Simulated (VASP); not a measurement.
# Nb2Si (P-3m1) in VASP: notebook

The runs below take Nb2Si through single point, relaxation of cell and atoms, with PBE.

All numbers are computed with VASP 6.6.1; they aren't measurements. Logs are shortened: lines on timing, memory, paths and dates and some standing lists are left out, and cuts for length are marked.

### Step 1. The cell of the first run

The structure is trigonal, space group P-3m1 (No. 164). The conventional cell has a = 3.379 Å, b = 3.379 Å, c = 5.394 Å, α = 90.00°, β = 90.00°, γ = 120.00°. Nb (site symmetry 3m) has 3 Si at 2.55 Å and 9 Nb at 2.88 to 3.38 Å within 3.4 Å. Within 3.4 Å of Si (site symmetry -3m) lie 6 Nb at 2.55 Å and 6 Si at 3.38 Å.

### Step 2. Single point, PBE

Contents of INCAR:

```
SYSTEM = Nb2Si
PREC = Accurate
ENCUT = 520
EDIFF = 1E-6
ISMEAR = 0
SIGMA = 0.1
LREAL = .FALSE.
LASPH = .TRUE.
NELM = 80
ALGO = Fast
ISIF = 2
LWAVE = .FALSE.
LCHARG = .FALSE.
GGA = PE
NBANDS = 22
```

Contents of KPOINTS:

```
Automatic mesh
0
G
  9 9 4
  0 0 0
```

Contents of POSCAR:

```
Nb2Si
1.0
    3.3787093922      0.0000000000      0.0000000000
   -1.6893546961      2.9260481657      0.0000000000
    0.0000000000      0.0000000000      5.3941889197
Nb Si
2 1
Direct
    0.3333333333      0.6666666667      0.3040384327
    0.6666666667      0.3333333333      0.6959615673
    0.0000000000      0.0000000000      0.0000000000
```

Potentials or basis: VASP PAW PBE potentials, release 64 (Nb_sv, Si).

Started as:

```sh
> cat potpaw_PBE.64/Nb_sv/POTCAR potpaw_PBE.64/Si/POTCAR > POTCAR
> mpirun -np 1 vasp_std > vasp.out
```

OUTCAR:

```text
SYSTEM = Nb2Si
   PREC = Accurate
   ENCUT = 520
   EDIFF = 1E-6
   ISMEAR = 0
   LREAL = .FALSE.
   LASPH = .TRUE.
   NELM = 80
   ISIF = 2
   GGA = PE

 ion  position               nearest neighbor table
   1  0.333  0.667  0.304-   3 2.55   3 2.55   3 2.55   2 2.88   2 2.88   2 2.88
   2  0.667  0.333  0.696-   3 2.55   3 2.55   3 2.55   1 2.88   1 2.88   1 2.88
   3  0.000  0.000  0.000-   1 2.55   2 2.55   2 2.55   1 2.55   2 2.55   1 2.55

  LATTYP: Found a hexagonal cell.
 ALAT       =     3.3787093922
 C/A-ratio  =     1.5965234927

  Lattice vectors:

 A1 = (   3.3787093922,   0.0000000000,   0.0000000000)
 A2 = (  -1.6893546961,   2.9260481657,   0.0000000000)
 A3 = (   0.0000000000,   0.0000000000,   5.3941889197)

Analysis of symmetry for initial positions (statically):
=====================================================================
 Subroutine PRICEL returns:
 Original cell was already a primitive cell.

 Routine SETGRP: Setting up the symmetry group for a
 hexagonal supercell.

 Subroutine GETGRP returns: Found 12 space group operations
 (whereof 12 operations were pure point group operations)
 out of a pool of 24 trial point group operations.

The static configuration has the point symmetry D_3d.

Analysis of symmetry for dynamics (positions and initial velocities):
=====================================================================
 Subroutine PRICEL returns:
 Original cell was already a primitive cell.

 Routine SETGRP: Setting up the symmetry group for a
 hexagonal supercell.

 Subroutine GETGRP returns: Found 12 space group operations
 (whereof 12 operations were pure point group operations)
 out of a pool of 24 trial point group operations.

The dynamic configuration has the point symmetry D_3d.

 Subroutine INISYM returns: Found 12 space group operations
 (whereof 12 operations are pure point group operations),
 and found     1 'primitive' translations

----------------------------------------------------------------------------------------

                                     Primitive cell

  volume of cell :      53.3284

  direct lattice vectors                    reciprocal lattice vectors
     3.378709392  0.000000000  0.000000000     0.295971001  0.170878937  0.000000000
    -1.689354696  2.926048166  0.000000000     0.000000000  0.341757874  0.000000000
     0.000000000  0.000000000  5.394188920     0.000000000  0.000000000  0.185384682

  length of vectors
     3.378709392  3.378709392  5.394188920     0.341757874  0.341757874  0.185384682

  position of ions in fractional coordinates (direct lattice)
     0.333333333  0.666666667  0.304038433
[... 83 lines left out ...]
   NSW    =      0    number of steps for IOM
   IBRION =     -1    ionic relax: 0-MD 1-quasi-New 2-CG
   NFREE  =      0    steps in history (QN), initial steepest desc. (CG)
   ISIF   =      2    stress and relaxation
   ISYM   =      2    0-nonsym 1-usesym 2-fastsym
   POTIM  = 0.5000    time-step for ionic-motion
   TEBEG  =    0.0;   TEEND  =   0.0 temperature during run
   PSTRESS=    0.0 pullay stress
   NELECT =      30.0000    total number of electrons
   NUPDOWN=      -1.0000    fix difference up-down
   EMIN   =  10.00;   EMAX   =-10.00  energy-range for DOS
   EFERMI =   0.00;   METHOD = LEGACY
   ISMEAR =     0;   SIGMA  =   0.10  broadening in eV -4-tet -1-fermi 0-gaus
   EFERMI_NEDOS =   21; number of points for ismear=-14 and -15
   IALGO  =     68    algorithm
   IMIX   =      4    mixing-type and parameters
     AMIX     =   0.40;   BMIX     =  1.00
     AMIX_MAG =   1.60;   BMIX_MAG =  1.00
  volume/ion in A,a.u.               =      17.78       119.96
  Fermi-wavevector in a.u.,A,eV,Ry     =   1.351437  2.553845 24.849430  1.826382
  Thomas-Fermi vector in A             =   2.478859
   LORBIT       =      0    0 simple, 1 ext, 2 COOP (PROOUT), +10 PAW based schemes
   GGA     = PE    functional components
   LHFCALC =     F    Hartree Fock is set to
   AEXX    =    0.0000 exact exchange contribution
   IVDW    =     0    specifies the selected vdW correction
   LEPSILON=     F    determine dielectric tensor
   LRPA    =     F    only Hartree local field effects (RPA)
 non-spin polarized calculation
 RMM-DIIS sequential band-by-band and
 Gauss-broadening in eV      SIGMA  =   0.10
  energy-cutoff  :      520.00
  volume of cell :       53.33
 maximum number of plane-waves:      1460
 NGX is ok and might be reduce to    28
   NGX = 13   NGY = 13   NGZ = 21

 number of electron      30.0000001 magnetization

 Free energy of the ion-electron system (eV)
  ---------------------------------------------------
  ext. energy  EPLUGINS =         0.00000000
  ---------------------------------------------------
  free energy    TOTEN  =       -26.09275528 eV

  energy without entropy =      -26.08377316  energy(sigma->0) =      -26.08826422

 E-fermi :  10.1682     XC(G=0): -11.7903

 val. band max:       10.1553789087   @ k =   0.1111  -0.0000   0.5000
 cond. band min:      10.2008812977   @ k =   0.3333   0.0000   0.2500
 fundamental gap:      0.0455023890
 Fermi energy:        10.1682148142

 k-point     1 :       0.0000    0.0000    0.0000
  band No.  band energies     occupation
      1     -44.7038      2.00000
      2     -44.5571      2.00000
      3     -21.1056      2.00000
      4     -20.6504      2.00000
      5     -20.6504      2.00000
      6     -20.4650      2.00000
[... 589 lines left out ...]
     21      14.0574      0.00000
     22      16.0568      0.00000

 [... further k-points ...]

------------------------ aborting loop because EDIFF is reached ----------------------------------------

  FORCE on cell =-STRESS in cart. coord.  units (eV):
  Direction    XX          YY          ZZ          XY          YZ          ZX
  --------------------------------------------------------------------------------------
  -------------------------------------------------------------------------------------
  Total       -0.0818813     -0.0818813     -0.0475904      0.0000000      0.0000000      0.0000000
  in kB       -2.4600088     -2.4600088     -1.4297885      0.0000000      0.0000000      0.0000000
  external PRESSURE =      -2.1166020 kB  Pullay stress =       0.0000000 kB

 VOLUME and BASIS-vectors are now :
 -----------------------------------------------------------------------------
  energy-cutoff  :      520.00
  volume of cell :       53.33
      direct lattice vectors                 reciprocal lattice vectors
     3.378709392  0.000000000  0.000000000     0.295971001  0.170878937  0.000000000
    -1.689354696  2.926048166  0.000000000     0.000000000  0.341757874  0.000000000
     0.000000000  0.000000000  5.394188920     0.000000000  0.000000000  0.185384682

 POSITION                                       TOTAL-FORCE (eV/Angst)
 -----------------------------------------------------------------------------------
     -0.00000      1.95070      1.64004        -0.000000     -0.000000      0.004961
      1.68935      0.97535      3.75415         0.000000      0.000000     -0.004961
      0.00000      0.00000      0.00000         0.000000      0.000000      0.000000
 -----------------------------------------------------------------------------------
    total drift:                                0.000000     -0.000000      0.000000

  FREE ENERGIE OF THE ION-ELECTRON SYSTEM (eV)
  ---------------------------------------------------
  free  energy   TOTEN  =       -26.0927552772 eV

  energy  without entropy=      -26.0837731594  energy(sigma->0) =      -26.08826422
```

stdout:

```text
POSCAR found type information on POSCAR NbSi
 POSCAR found :  2 types and       3 ions
 scaLAPACK will be used
 LDA part: xc-table for (Slater+PW92), standard interpolation
 POSCAR, INCAR and KPOINTS ok, starting setup
 FFT: planning ... GRIDC
 FFT: planning ... GRID_SOFT
 FFT: planning ... GRID
 WAVECAR not read
 entering main loop
WARNING in EDDRMM: call to ZHEGV failed, returncode =   8  4     13
WARNING in EDDRMM: call to ZHEGV failed, returncode =   8  4     14
WARNING in EDDRMM: call to ZHEGV failed, returncode =   8  4     14
WARNING in EDDRMM: call to ZHEGV failed, returncode =   6  3     12
```

It took 47 s on 1 thread of Intel Xeon 6975P-C (Granite Rapids), shared host; peak memory 0.2 GiB.

Results:

```
Free energy            : -26.0928 eV
Pressure               : -0.2 GPa
Largest force          : 0.005 eV/Å
Band gap on the k mesh : zero (bands 15 and 16 overlap by 1.09 eV)
```

Forces on the atoms (eV/Å):
```
Nb   0.000  0.000  0.005
Nb   0.000  0.000 -0.005
Si   0.000  0.000  0.000
```

Levels at points of the mesh, in eV from the Fermi level:
```csv
k point,band 12,band 13,band 14,band 15,band 16,band 17,band 18,band 19
"(0.00, 0.00, 0.00)",-1.01,-1.01,-0.82,-0.82,1.00,1.00,1.04,1.33
"(0.00, 0.00, 0.50)",-1.64,-1.64,-0.69,-0.69,0.97,1.81,1.81,2.01
```

### Step 3. Relaxation of cell and atoms, PBE

This run uses another cell than the first one, of 15.58 Å³/atom.

Contents of INCAR:

```
SYSTEM = Nb2Si
PREC = Accurate
ENCUT = 600
EDIFF = 1E-6
ISMEAR = 0
SIGMA = 0.1
LREAL = .FALSE.
LASPH = .TRUE.
NELM = 80
ALGO = Normal
ISIF = 3
LWAVE = .FALSE.
LCHARG = .FALSE.
GGA = PE
IBRION = 2
NSW = 80
EDIFFG = -0.05
```

Contents of KPOINTS:

```
regular mesh
0
G
  9 9 4
  0 0 0
```

Contents of POSCAR:

```
Nb2Si
1.0
    3.2380541056      0.0000000000      0.0000000000
   -1.6190270528      2.8042371143      0.0000000000
    0.0000000000      0.0000000000      5.1466871336
Nb Si
2 1
Direct
    0.3333333333      0.6666666667      0.2528875996
    0.6666666667      0.3333333333      0.7471124004
    0.0000000000      0.0000000000      0.0000000000
```

Potentials or basis: VASP PAW PBE potentials, release 64 (Nb_sv, Si).

Started as:

```sh
> cat potpaw_PBE.64/Nb_sv/POTCAR potpaw_PBE.64/Si/POTCAR > POTCAR
> mpirun -np 1 vasp_std > vasp.out
```

Run time: 4 min. Hardware: 1 thread of Intel Xeon 6975P-C (Granite Rapids), shared host; peak memory 0.21 GiB.

The run converged. Its results:

```yaml
Free_energy: -26.0899 eV
Relaxed_volume: 17.74 Å³/atom
Relaxed_cell: a = 3.374 Å, b = 3.374 Å, c = 5.400 Å, α = 90.00°, β = 90.00°, γ = 120.00°
Space_group_after_relaxing_to_0.1_Å: P-3m1 (No. 164)
Pressure_after_relaxing: 0.0 GPa
Largest_force_after_relaxing: 0.020 eV/Å
Band_gap_on_the_k_mesh: zero (bands 15 and 16 overlap by 1.10 eV)
```

Forces on the atoms (eV/Å):
```
Nb   0.000  0.000 -0.020
Nb   0.000  0.000  0.020
Si   0.000  0.000  0.000
```

Final structure:
```yaml
crystal:
  lattice:
    - [3.37358, 0.00000, 0.00000]
    - [-1.68679, 2.92160, 0.00000]
    - [0.00000, 0.00000, 5.40047]
  atoms:
    - { symbol: Nb, position: [0.33333, 0.66667, 0.30450] }
    - { symbol: Nb, position: [0.66667, 0.33333, 0.69550] }
    - { symbol: Si, position: [0.00000, 0.00000, 0.00000] }
```

Levels at points of the mesh, in eV from the Fermi level:
```csv
k point,band 13,band 14,band 15,band 16,band 17,band 18
"(0.00, 0.00, 0.00)",-1.00,-0.82,-0.82,1.02,1.02,1.05
"(0.00, 0.00, 0.50)",-1.63,-0.69,-0.69,0.98,1.83,1.83
```

Caveat: the relaxation stopped at a loose force limit of 0.05 eV/Å, so its end isn't a converged minimum. PBE usually gives volumes a little too large and moduli too small.

The gap in the log of VASP goes by the Fermi energy; the results here count the filled bands.